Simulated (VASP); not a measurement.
# Tl (P6_3/mmc) in VASP: single point with PBE

Aim: the single point of Tl with PBE.

Everything below comes from runs of VASP 6.6.1. Logs are shortened: lines on timing, memory, paths and dates and some standing lists are left out, and cuts for length are marked.

## (1) The cell of the first run

Symmetry: P6_3/mmc, No. 194, hexagonal system. The conventional cell has a = 3.460 Å, b = 3.460 Å, c = 5.533 Å, α = 90.00°, β = 90.00°, γ = 120.00°. Tl (site symmetry -6m2) has 12 Tl at 3.41 to 3.46 Å within 4.5 Å.

## (2) Single point, PBE

Input file INCAR:

```
ALGO = Normal
EDIFF = 1E-6
ENCUT = 500
GGA = PE
GGA_COMPAT = False
ISIF = 2
ISMEAR = -4
LASPH = True
LCHARG = True
LELF = True
LREAL = False
LVHAR = True
LWAVE = False
NBANDS = 20
NELM = 120
PREC = Accurate
SIGMA = 0.1
```

Input file KPOINTS:

```
k-points
0
Gamma
  12 12 6
```

Input file POSCAR:

```
Tl
1.0
    3.4600006282      0.0000000000      0.0000000000
   -1.7300003141      2.9964484412      0.0000000000
    0.0000000000      0.0000000000      5.5325410045
Tl
2
Direct
    0.3333333333      0.6666666667      0.7500000000
    0.6666666667      0.3333333333      0.2500000000
```

Potentials or basis: VASP PAW PBE potentials, release 64 (Tl_d).

Run with:

```
$ cat potpaw_PBE.64/Tl_d/POTCAR > POTCAR
$ mpirun -np 1 vasp_std > vasp.out
```

OUTCAR:

```text
EDIFF = 1E-6
   ENCUT = 500
   GGA = PE
   ISIF = 2
   ISMEAR = -4
   LASPH = True
   LREAL = False
   NELM = 120
   PREC = Accurate

 ion  position               nearest neighbor table
   1  0.333  0.667  0.750-   2 3.41   2 3.41   2 3.41   2 3.41   2 3.41   2 3.41
   2  0.667  0.333  0.250-   1 3.41   1 3.41   1 3.41   1 3.41   1 3.41   1 3.41

  LATTYP: Found a hexagonal cell.
 ALAT       =     3.4600006282
 C/A-ratio  =     1.5990000000

  Lattice vectors:

 A1 = (   3.4600006282,   0.0000000000,   0.0000000000)
 A2 = (  -1.7300003141,   2.9964484412,   0.0000000000)
 A3 = (   0.0000000000,   0.0000000000,   5.5325410045)

Analysis of symmetry for initial positions (statically):
=====================================================================
 Subroutine PRICEL returns:
 Original cell was already a primitive cell.

 Routine SETGRP: Setting up the symmetry group for a
 hexagonal supercell.

 Subroutine GETGRP returns: Found 24 space group operations
 (whereof 12 operations were pure point group operations)
 out of a pool of 24 trial point group operations.

The static configuration has the point symmetry D_3d.
 The point group associated with its full space group is D_6h.

Analysis of symmetry for dynamics (positions and initial velocities):
=====================================================================
 Subroutine PRICEL returns:
 Original cell was already a primitive cell.

 Routine SETGRP: Setting up the symmetry group for a
 hexagonal supercell.

 Subroutine GETGRP returns: Found 24 space group operations
 (whereof 12 operations were pure point group operations)
 out of a pool of 24 trial point group operations.

The dynamic configuration has the point symmetry D_3d.
 The point group associated with its full space group is D_6h.

 Subroutine INISYM returns: Found 24 space group operations
 (whereof 12 operations are pure point group operations),
 and found     1 'primitive' translations

----------------------------------------------------------------------------------------

                                     Primitive cell

  volume of cell :      57.3598

  direct lattice vectors                    reciprocal lattice vectors
     3.460000628  0.000000000  0.000000000     0.289017289  0.166864209  0.000000000
    -1.730000314  2.996448441  0.000000000     0.000000000  0.333728419  0.000000000
     0.000000000  0.000000000  5.532541004     0.000000000  0.000000000  0.180748773

  length of vectors
     3.460000628  3.460000628  5.532541004     0.333728419  0.333728419  0.180748773

  position of ions in fractional coordinates (direct lattice)
[... 81 lines left out ...]
   EDIFF  = 0.1E-05   stopping-criterion for ELM
   LREAL  =      F    real-space projection
   EDIFFG = 0.1E-04   stopping-criterion for IOM
   NSW    =      0    number of steps for IOM
   IBRION =     -1    ionic relax: 0-MD 1-quasi-New 2-CG
   NFREE  =      0    steps in history (QN), initial steepest desc. (CG)
   ISIF   =      2    stress and relaxation
   ISYM   =      2    0-nonsym 1-usesym 2-fastsym
   POTIM  = 0.5000    time-step for ionic-motion
   TEBEG  =    0.0;   TEEND  =   0.0 temperature during run
   PSTRESS=    0.0 pullay stress
   NELECT =      26.0000    total number of electrons
   NUPDOWN=      -1.0000    fix difference up-down
   EMIN   =  10.00;   EMAX   =-10.00  energy-range for DOS
   EFERMI =   0.00;   METHOD = LEGACY
   ISMEAR =    -4;   SIGMA  =   0.10  broadening in eV -4-tet -1-fermi 0-gaus
   EFERMI_NEDOS =   21; number of points for ismear=-14 and -15
   IALGO  =     38    algorithm
   IMIX   =      4    mixing-type and parameters
     AMIX     =   0.40;   BMIX     =  1.00
     AMIX_MAG =   1.60;   BMIX_MAG =  1.00
  volume/ion in A,a.u.               =      28.68       193.54
  Fermi-wavevector in a.u.,A,eV,Ry     =   1.257564  2.376451 21.517165  1.581467
  Thomas-Fermi vector in A             =   2.391217
   LORBIT       =      0    0 simple, 1 ext, 2 COOP (PROOUT), +10 PAW based schemes
   GGA     = PE    functional components
   LHFCALC =     F    Hartree Fock is set to
   AEXX    =    0.0000 exact exchange contribution
   IVDW    =     0    specifies the selected vdW correction
   LEPSILON=     F    determine dielectric tensor
   LRPA    =     F    only Hartree local field effects (RPA)
 non-spin polarized calculation
 Fermi weights with tetrahedron method witout Bloechl corrections
  energy-cutoff  :      500.00
  volume of cell :       57.36
 maximum number of plane-waves:      1472
 NGX is ok and might be reduce to    28

 number of electron      25.9999995 magnetization

 Free energy of the ion-electron system (eV)
  ---------------------------------------------------
  ext. energy  EPLUGINS =         0.00000000
  ---------------------------------------------------
  free energy    TOTEN  =        -4.27943426 eV

  energy without entropy =       -4.27943426  energy(sigma->0) =       -4.27943426

 E-fermi :   6.6024     XC(G=0): -10.1743

 val. band max:        6.5717409803   @ k =   0.2500   0.1667   0.0000
 cond. band min:       6.1076340934   @ k =   0.3333   0.3333   0.3333
 fundamental gap:     -0.4641068868
 Fermi energy:         6.6024211690

 k-point     1 :       0.0000    0.0000    0.0000
  band No.  band energies     occupation
      1      -5.2516      2.00000
      2      -5.0245      2.00000
      3      -5.0114      2.00000
      4      -5.0114      2.00000
      5      -4.9584      2.00000
      6      -4.9584      2.00000
[... 541 lines left out ...]
     19      15.1688      0.00000
     20      16.4071      0.00000

 [... further k-points ...]

------------------------ aborting loop because EDIFF is reached ----------------------------------------

  FORCE on cell =-STRESS in cart. coord.  units (eV):
  Direction    XX          YY          ZZ          XY          YZ          ZX
  --------------------------------------------------------------------------------------
  -------------------------------------------------------------------------------------
  Total        1.2514313      1.2514313      1.2394804     -0.0000000     -0.0000000      0.0000000
  in kB       34.9550541     34.9550541     34.6212399     -0.0000000     -0.0000000      0.0000000
  external PRESSURE =      34.8437827 kB  Pullay stress =       0.0000000 kB

 VOLUME and BASIS-vectors are now :
 -----------------------------------------------------------------------------
  energy-cutoff  :      500.00
  volume of cell :       57.36
      direct lattice vectors                 reciprocal lattice vectors
     3.460000628  0.000000000  0.000000000     0.289017289  0.166864209  0.000000000
    -1.730000314  2.996448441  0.000000000     0.000000000  0.333728419  0.000000000
     0.000000000  0.000000000  5.532541004     0.000000000  0.000000000  0.180748773

 POSITION                                       TOTAL-FORCE (eV/Angst)
 -----------------------------------------------------------------------------------
     -0.00000      1.99763      4.14941        -0.000000      0.000000      0.000000
      1.73000      0.99882      1.38314         0.000000     -0.000000      0.000000
 -----------------------------------------------------------------------------------
    total drift:                                0.000000     -0.000000      0.000000

  FREE ENERGIE OF THE ION-ELECTRON SYSTEM (eV)
  ---------------------------------------------------
  free  energy   TOTEN  =        -4.2794342554 eV

  energy  without entropy=       -4.2794342554  energy(sigma->0) =       -4.27943426
```

OSZICAR:

```text
N       E                     dE             d eps       ncg     rms          rms(c)
DAV:   1     0.129486293757E+03    0.12949E+03   -0.13918E+04  3048   0.119E+03
DAV:   2    -0.172970593456E+01   -0.13122E+03   -0.12881E+03  3308   0.273E+02
DAV:   3    -0.431627494222E+01   -0.25866E+01   -0.25793E+01  3516   0.334E+01
DAV:   4    -0.433174676520E+01   -0.15472E-01   -0.15470E-01  3264   0.283E+00
DAV:   5    -0.433195950724E+01   -0.21274E-03   -0.21274E-03  3380   0.328E-01    0.309E+00
DAV:   6    -0.428784890820E+01    0.44111E-01   -0.74089E-02  3220   0.212E+00    0.216E+00
DAV:   7    -0.428008757896E+01    0.77613E-02   -0.34427E-02  3292   0.144E+00    0.692E-01
DAV:   8    -0.427942274161E+01    0.66484E-03   -0.31647E-03  3192   0.417E-01    0.371E-02
DAV:   9    -0.427942909696E+01   -0.63554E-05   -0.22275E-05  3412   0.391E-02    0.149E-02
DAV:  10    -0.427943399652E+01   -0.48996E-05   -0.45023E-06  2696   0.170E-02    0.149E-03
DAV:  11    -0.427943425540E+01   -0.25887E-06   -0.45827E-07  1688   0.543E-03
   1 F= -.42794343E+01 E0= -.42794343E+01  d E =0.000000E+00
```

It took 46 s on 1 thread of Intel Xeon (Emerald Rapids), shared host; peak memory 0.22 GiB.

Results:

```yaml
Free_energy: -4.2794 eV
Pressure: 3.5 GPa
Band_gap_on_the_k_mesh: zero (bands 13 and 14 overlap by 5.76 eV)
```

Caveat: the cell stands under pressure; spin-orbit coupling is left out, which moves the levels of the heavy elements; tetrahedron occupations give inexact forces and stress in metals.
